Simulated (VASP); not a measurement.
# Mo2As (R-3m) in VASP: notebook, part 2 of 2

VASP 6.6.1. Earlier steps stand in the parts before.

## 3. Relaxation of cell and atoms, PBE

This run uses another cell than the first one, of 17.33 Å³/atom.

The input, INCAR:

```
SYSTEM = Mo2As
  PREC = Accurate
  ENCUT = 600
  EDIFF = 1E-6
  ISMEAR = 0
  SIGMA = 0.1
  LREAL = .FALSE.
  LASPH = .TRUE.
  NELM = 100
  ALGO = Normal
  ISIF = 3
  LWAVE = .FALSE.
  LCHARG = .FALSE.
  GGA = PE
  IBRION = 2
  NSW = 90
  EDIFFG = -0.04
```

The input, KPOINTS:

```
Automatic mesh
0
G
  6 6 6
  0 0 0
```

The input, POSCAR:

```
Mo2As
1.0
    1.7064142883      0.9851987487      5.1538076733
   -1.7064142883      0.9851987487      5.1538076733
    0.0000000000     -1.9703974974      5.1538076733
Mo As
2 1
Direct
    0.7500000000      0.7500000000      0.7500000000
    0.2500000000      0.2500000000      0.2500000000
    0.0000000000      0.0000000000      0.0000000000
```

Potentials or basis: VASP PAW PBE potentials, release 64 (Mo_sv, As).

Started as:

```
cat potpaw_PBE.64/Mo_sv/POTCAR potpaw_PBE.64/As/POTCAR > POTCAR
mpirun -np 1 vasp_std > vasp.out
```

OUTCAR:

```text
SYSTEM = Mo2As
   PREC = Accurate
   ENCUT = 600
   EDIFF = 1E-6
   ISMEAR = 0
   LREAL = .FALSE.
   LASPH = .TRUE.
   NELM = 100
   ISIF = 3
   GGA = PE
   IBRION = 2
   NSW = 90
   EDIFFG = -0.04

 ion  position               nearest neighbor table
   1  0.750  0.750  0.750-   3 2.35   3 2.35   3 2.35   2 3.24   2 3.24   2 3.24   2 3.24   2 3.24
                             2 3.24
   2  0.250  0.250  0.250-   3 2.35   3 2.35   3 2.35   1 3.24   1 3.24   1 3.24   1 3.24   1 3.24
                             1 3.24
   3  0.000  0.000  0.000-   1 2.35   1 2.35   2 2.35   2 2.35   1 2.35   2 2.35

  LATTYP: Found a trigonal (rhomboedric) cell.
 ALAT       =     5.5176262859
 COS(alpha) =     0.8087090651

  Lattice vectors:

 A1 = (   1.7064142883,   0.9851987487,   5.1538076733)
 A2 = (  -1.7064142883,   0.9851987487,   5.1538076733)
 A3 = (   0.0000000000,  -1.9703974974,   5.1538076733)

Analysis of symmetry for initial positions (statically):
=====================================================================
 Subroutine PRICEL returns:
 Original cell was already a primitive cell.

 Routine SETGRP: Setting up the symmetry group for a
 trigonal (rhombohedral) supercell.

 Subroutine GETGRP returns: Found 12 space group operations
 (whereof 12 operations were pure point group operations)
 out of a pool of 12 trial point group operations.

The static configuration has the point symmetry D_3d.

Analysis of symmetry for dynamics (positions and initial velocities):
=====================================================================
 Subroutine PRICEL returns:
 Original cell was already a primitive cell.

 Routine SETGRP: Setting up the symmetry group for a
 trigonal (rhombohedral) supercell.

 Subroutine GETGRP returns: Found 12 space group operations
 (whereof 12 operations were pure point group operations)
 out of a pool of 12 trial point group operations.

The dynamic configuration has the point symmetry D_3d.

 Subroutine INISYM returns: Found 12 space group operations
 (whereof 12 operations are pure point group operations),
 and found     1 'primitive' translations

----------------------------------------------------------------------------------------

                                     Primitive cell

  volume of cell :      51.9862

  direct lattice vectors                    reciprocal lattice vectors
     1.706414288  0.985198749  5.153807673     0.293012080  0.169170603  0.064677100
    -1.706414288  0.985198749  5.153807673    -0.293012080  0.169170603  0.064677100
     0.000000000 -1.970397497  5.153807673     0.000000000 -0.338341207  0.064677100

  length of vectors
     5.517626286  5.517626286  5.517626286     0.344467559  0.344467559  0.344467559

  position of ions in fractional coordinates (direct lattice)
     0.750000000  0.750000000  0.750000000
     0.250000000  0.250000000  0.250000000
     0.000000000  0.000000000  0.000000000

  ion indices of the primitive-cell ions
   primitive index   ion index
                 1           1
                 2           2
                 3           3

----------------------------------------------------------------------------------------

 KPOINTS: Automatic mesh

Automatic generation of k-mesh.
 Grid dimensions read from file:
 generate k-points for:    6    6    6

 Generating k-lattice:

[... 51 lines left out ...]
 SYSTEM =  Mo2As
   PREC   = accura    normal or accurate (medium, high low for compatibility)
   ISTART =      0    job   : 0-new  1-cont  2-samecut
   ICHARG =      2    charge: 1-file 2-atom 10-const
   ISPIN  =      1    spin polarized calculation?
   LNONCOLLINEAR =      F non collinear calculations
   LSORBIT =      F    spin-orbit coupling
   LASPH  =      T    aspherical Exc in radial PAW
   ENCUT  =  600.0 eV  44.10 Ry    6.64 a.u.  11.02 11.02 11.02*2*pi/ulx,y,z
   NELM   =    100;   NELMIN=  2; NELMDL= -5     # of ELM steps
   EDIFF  = 0.1E-05   stopping-criterion for ELM
   LREAL  =      F    real-space projection
   EDIFFG = -.4E-01   stopping-criterion for IOM
   NSW    =     90    number of steps for IOM
   IBRION =      2    ionic relax: 0-MD 1-quasi-New 2-CG
   NFREE  =      1    steps in history (QN), initial steepest desc. (CG)
   ISIF   =      3    stress and relaxation
   ISYM   =      2    0-nonsym 1-usesym 2-fastsym
   POTIM  = 0.5000    time-step for ionic-motion
   TEBEG  =    0.0;   TEEND  =   0.0 temperature during run
   PSTRESS=    0.0 pullay stress
   NELECT =      33.0000    total number of electrons
   NUPDOWN=      -1.0000    fix difference up-down
   EMIN   =  10.00;   EMAX   =-10.00  energy-range for DOS
   EFERMI =   0.00;   METHOD = LEGACY
   ISMEAR =     0;   SIGMA  =   0.10  broadening in eV -4-tet -1-fermi 0-gaus
   EFERMI_NEDOS =   21; number of points for ismear=-14 and -15
   IALGO  =     38    algorithm
   IMIX   =      4    mixing-type and parameters
     AMIX     =   0.40;   BMIX     =  1.00
     AMIX_MAG =   1.60;   BMIX_MAG =  1.00
  volume/ion in A,a.u.               =      17.33       116.94
  Fermi-wavevector in a.u.,A,eV,Ry     =   1.406966  2.658780 26.933451  1.979553
  Thomas-Fermi vector in A             =   2.529273
   LORBIT       =      0    0 simple, 1 ext, 2 COOP (PROOUT), +10 PAW based schemes
   GGA     = PE    functional components
   LHFCALC =     F    Hartree Fock is set to
   AEXX    =    0.0000 exact exchange contribution
   IVDW    =     0    specifies the selected vdW correction
   LEPSILON=     F    determine dielectric tensor
   LRPA    =     F    only Hartree local field effects (RPA)
 conjugate gradient relaxation of ions
 non-spin polarized calculation
 Gauss-broadening in eV      SIGMA  =   0.10
  energy-cutoff  :      600.00
  volume of cell :       51.99
 maximum number of plane-waves:      1749
 NGX is ok and might be reduce to    48

--------------------------------------- Ionic step        1  -------------------------------------------

 number of electron      33.0000001 magnetization

 Free energy of the ion-electron system (eV)
  ---------------------------------------------------
  ext. energy  EPLUGINS =         0.00000000
  ---------------------------------------------------
  free energy    TOTEN  =       -23.99936129 eV

  energy without entropy =      -23.98744373  energy(sigma->0) =      -23.99340251

------------------------ aborting loop because EDIFF is reached ----------------------------------------

  FORCE on cell =-STRESS in cart. coord.  units (eV):
  Direction    XX          YY          ZZ          XY          YZ          ZX
  --------------------------------------------------------------------------------------
  -------------------------------------------------------------------------------------
  Total        4.9567987      4.9567987      3.0031797      0.0000000      0.0000000     -0.0000000
  in kB      152.7650737    152.7650737     92.5559019      0.0000000      0.0000000     -0.0000000
  external PRESSURE =     132.6953498 kB  Pullay stress =       0.0000000 kB
[... 92 lines left out ...]
  FREE ENERGIE OF THE ION-ELECTRON SYSTEM (eV)
  ---------------------------------------------------
  free  energy   TOTEN  =       -24.4443439652 eV

  energy  without entropy=      -24.4307875374  energy(sigma->0) =      -24.43756575

 E-fermi :   9.8890     XC(G=0): -12.2392

 val. band max:        9.8641848953   @ k =   0.5000   0.0000   0.0000
 cond. band min:       9.9042836590   @ k =   0.5000   0.5000   0.1667
 fundamental gap:      0.0400987637
 Fermi energy:         9.8889528103

 k-point     1 :       0.0000    0.0000    0.0000
  band No.  band energies     occupation
      1     -51.1786      2.00000
      2     -50.9346      2.00000
      3     -25.5862      2.00000
      4     -25.1752      2.00000
      5     -25.1752      2.00000
      6     -24.8694      2.00000
[... 541 lines left out ...]
     19      11.2539      0.00000
     20      11.7152      0.00000

 [... further k-points ...]

[... ionic steps 4 to 21 ...]

--------------------------------------- Ionic step       22  -------------------------------------------

 number of electron      33.0000001 magnetization

------------------------ aborting loop because EDIFF is reached ----------------------------------------
[... 69 lines left out ...]
--------------------------------------- Ionic step       24  -------------------------------------------

 number of electron      33.0000001 magnetization

 Free energy of the ion-electron system (eV)
  ---------------------------------------------------
  ext. energy  EPLUGINS =         0.00000000
  ---------------------------------------------------
  free energy    TOTEN  =       -25.98486371 eV

  energy without entropy =      -25.97072141  energy(sigma->0) =      -25.97779256

 E-fermi :  10.7543     XC(G=0): -12.6388

 val. band max:       10.7052140367   @ k =  -0.3333   0.1667   0.1667
 cond. band min:      10.7696061473   @ k =  -0.3333   0.5000   0.1667
 fundamental gap:      0.0643921106
 Fermi energy:        10.7543180807

 k-point     1 :       0.0000    0.0000    0.0000
  band No.  band energies     occupation
      1     -50.1239      2.00000
      2     -49.9302      2.00000
      3     -24.5755      2.00000
      4     -23.9562      2.00000
      5     -23.9562      2.00000
      6     -23.7632      2.00000
[... 573 lines left out ...]
  FREE ENERGIE OF THE ION-ELECTRON SYSTEM (eV)
  ---------------------------------------------------
  free  energy   TOTEN  =       -25.9848637117 eV

  energy  without entropy=      -25.9707214106  energy(sigma->0) =      -25.97779256

 reached required accuracy - stopping structural energy minimisation
```

CONTCAR:

```text
Mo2As
   1.00000000000000
     1.5153868754342190    0.8749090204590075    6.0483836533806841
    -1.5153868754342190    0.8749090204590075    6.0483836533806841
    -0.0000000000000000   -1.7498180409180151    6.0483836533806841
  Mo              As
     2     1
Direct
     0.7769412697887078    0.7769412697887078    0.7769412697887078
     0.2230587302112921    0.2230587302112921    0.2230587302112921
     0.0000000000000000    0.0000000000000000    0.0000000000000000

  0.00000000E+00  0.00000000E+00  0.00000000E+00
  0.00000000E+00  0.00000000E+00  0.00000000E+00
  0.00000000E+00  0.00000000E+00  0.00000000E+00
```

It took 35 min on 1 thread of Intel Xeon 8259CL, shared host; peak memory 0.35 GiB.

Results:

```
Free energy                           : -25.9849 eV
Relaxed volume                        : 16.04 Å³/atom
Relaxed cell                          : a = 6.296 Å, b = 6.296 Å, c = 6.296 Å, α = 27.85°, β = 27.85°, γ = 27.85°
Space group after relaxing (to 0.1 Å) : R-3m (No. 166)
Energy gained by relaxing             : 661.8 meV/atom
Ionic steps                           : 24
Pressure after relaxing               : -0.1 GPa
Largest force after relaxing          : 0.026 eV/Å
Band gap on the k mesh                : zero (an odd number of electrons rules out a gap without spin polarisation)
```

Forces in eV/Å, atoms in the order of the input:
```
Mo   0.000  0.000 -0.026
Mo   0.000  0.000  0.026
As   0.000  0.000  0.000
```

The path:
```csv
step,energy change (eV),largest force (eV/Å),pressure (GPa),volume (Å³)
1,0.0000,3.5691,13.27,51.99
2,0.0927,0.2549,-22.52,63.53
3,-0.4450,1.6085,-8.98,56.91
4,-0.9377,0.9632,-5.18,53.30
5,-1.1219,0.9450,1.28,50.86
6,-0.6857,2.4720,30.38,46.19
7,-1.1337,0.9271,3.57,50.26
8,-1.1621,1.0072,9.74,48.94
9,-1.2616,1.3773,9.51,49.70
10,-1.2876,0.5904,9.02,49.49
11,-1.4240,0.0657,-1.74,52.04
12,-1.4299,0.0847,-4.70,52.90
13,-1.5292,0.0302,-5.24,52.61
14,-1.8096,0.3707,-6.09,51.49
15,-1.8810,0.1441,-1.18,48.14
16,-1.9298,0.3743,-5.11,50.13
17,-1.9395,0.3843,-4.89,49.85
18,-1.9385,0.5842,7.62,46.66
19,-1.9686,0.5150,0.93,48.22
20,-1.9844,0.1145,0.71,47.96
21,-1.9848,0.0428,0.72,47.91
22,-1.9846,0.0119,-1.01,48.34
23,-1.9853,0.0286,-0.08,48.11
24,-1.9855,0.0257,-0.06,48.11
```

Final structure:
```xyz
3
Lattice="1.5154 0.8749 6.0484 -1.5154 0.8749 6.0484 0.0000 -1.7498 6.0484" Properties=species:S:1:pos:R:3 pbc="T T T"
Mo    0.0000    0.0000   14.0977
Mo    0.0000    0.0000    4.0474
As    0.0000    0.0000    0.0000
```

Levels at points of the mesh, in eV from the Fermi level:
```csv
k point,band 12,band 13,band 14,band 15,band 16,band 17,band 18,band 19,band 20
"(0.00, 0.00, 0.00)",-2.68,-1.56,-1.56,-1.12,-1.12,0.39,0.88,0.88,2.27
"(0.50, 0.00, 0.00)",-3.67,-3.29,-1.09,-0.83,-0.73,-0.65,2.21,2.61,3.09
"(0.50, 0.50, 0.00)",-4.01,-2.48,-2.06,-1.84,0.31,0.46,1.78,2.25,3.08
"(0.50, 0.50, 0.50)",-1.26,-1.26,-1.25,-1.08,-1.08,0.20,0.20,0.46,2.22
```

Caveat: the k points lie up to 0.40 Å⁻¹ apart in the final cell, too coarse for converged energies and pressures of a metal.

## 4. Single point, PBE

This run uses another cell than the first one, of 16.09 Å³/atom.

The input, INCAR:

```
ALGO = Fast
EDIFF = 1E-6
ENCUT = 520
GGA = PE
ISIF = 2
ISMEAR = 0
LASPH = True
LCHARG = False
LREAL = False
LWAVE = False
NBANDS = 24
NELM = 80
PREC = Accurate
SIGMA = 0.1
```

The input, KPOINTS:

```
k-points
0
Gamma
  18 18 18
```

The input, POSCAR:

```
Mo2As
1.0
    1.5318388032      0.8844075454      5.9389665372
   -1.5318388032      0.8844075454      5.9389665372
    0.0000000000     -1.7688150908      5.9389665372
Mo As
2 1
Direct
    0.7769182480      0.7769182480      0.7769182480
    0.2230817520      0.2230817520      0.2230817520
    0.0000000000      0.0000000000      0.0000000000
```

Started as:

```
cat potpaw_PBE.64/Mo_sv/POTCAR potpaw_PBE.64/As/POTCAR > POTCAR
mpirun -np 1 vasp_std > vasp.out
```

Wall time 49 min (1 thread of Intel Xeon 8259CL, shared host); peak memory 0.76 GiB.

Results (log left out):

```
Free energy            : -25.9664 eV
Pressure               : 0.4 GPa
Largest force          : 0.005 eV/Å
Band gap on the k mesh : zero (an odd number of electrons rules out a gap without spin polarisation)
```

Forces on the atoms (eV/Å):
```
Mo   0.000  0.000  0.005
Mo   0.000  0.000 -0.005
As   0.000  0.000  0.000
```

Stress tensor (GPa, compression positive):
```
0.37 0.00 0.00
0.00 0.37 0.00
0.00 0.00 0.53
```

Levels at points of the mesh, in eV from the Fermi level:
```
           k point  band 14  band 15  band 16  band 17  band 18  band 19
(0.00, 0.00, 0.00)    -1.70    -1.26    -1.26     0.57     0.84     0.84
(0.50, 0.00, 0.00)    -1.21    -0.94    -0.86    -0.52     2.26     2.43
(0.50, 0.50, 0.00)    -2.25    -1.64     0.37     0.55     1.70     2.06
(0.50, 0.50, 0.50)    -1.19    -1.19    -0.96     0.02     0.02     0.64
```

## 5. Summary

```csv
task,cell,k mesh,cutoff (eV),gap on the mesh (eV),pressure (GPa),largest force (eV/Å)
single point,"a = 6.252 Å, angles 28.1°, 3 atoms, atomic positions A",6 × 6 × 6,520,none,0.5,0.04
relaxation of cell and atoms,"relaxed from a = 5.518 Å, angles 36.0°, 3 atoms, atomic positions B",6 × 6 × 6,600,none,-0.1,0.03
single point,"a = 6.197 Å, angles 28.6°, 3 atoms, atomic positions C",18 × 18 × 18,520,none,0.4,-
```

Alike in all rows: level PBE; potentials or basis VASP PAW PBE potentials, release 64 (Mo_sv, As); no spin polarisation; smearing gaussian 0.1 eV.

Caveats: some runs use coarse meshes.

Total energies depend on the potentials used, so only differences within one code and one set of settings carry meaning.

The gap in the log of VASP goes by the Fermi energy; the results here count the filled bands.